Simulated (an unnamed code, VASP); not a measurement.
**Two plane-wave programs on SiMo3**

```
CELL_PARAMETERS angstrom
4.78441 0.00000 0.00000
0.00000 4.78441 0.00000
0.00000 0.00000 4.78441
ATOMIC_POSITIONS crystal
Si 0.00000 0.00000 0.00000
Si 0.50000 0.50000 0.50000
Mo 0.25000 0.00000 0.50000
Mo 0.50000 0.75000 0.00000
Mo 0.75000 0.00000 0.50000
Mo 0.50000 0.25000 0.00000
Mo 0.00000 0.50000 0.75000
Mo 0.00000 0.50000 0.25000
```

Alike in both runs: functional r2SCAN; k mesh 7 × 7 × 7; occupations fermi-dirac, width 0.1 eV; no spin polarisation.

The unnamed code relaxed the structure, and its values are those at the end. VASP's run is a single point on that final structure, the one shown.

|  | VASP | unnamed code |
| --- | --- | --- |
| version | VASP 6.6.1 | unnamed code |
| potentials or method | VASP PAW PBE potentials, release 64 (Si, Mo_sv) | PAW plane waves |
| plane-wave cutoff (eV) | 520 | 500 |
| valence electrons in the cell | 92 | 92 |

VASP gave:

| Quantity | Value |
| --- | --- |
| pressure (GPa) | 19.9 |

Question: Estimate the unnamed code's values.

Answer: Pressure (GPa): 18.7.

VASP's potentials were made for PBE, not for r2SCAN. The unnamed code's warnings: stress scf threshold loose.

Cost of the runs:

- unnamed code: 23 s of wall time on 2 threads of an Arm Neoverse V2, started by `dft run input.yaml --threads 2 --pin off --max-ram 5632MiB --backend cpu --events-out ev --progress --plain --runs-dir out`.

Each run was timed once on a host shared with other jobs, which can slow it. The unnamed code's time covers its whole relaxation. The unnamed code was a development build. These times show the scale of the cost.
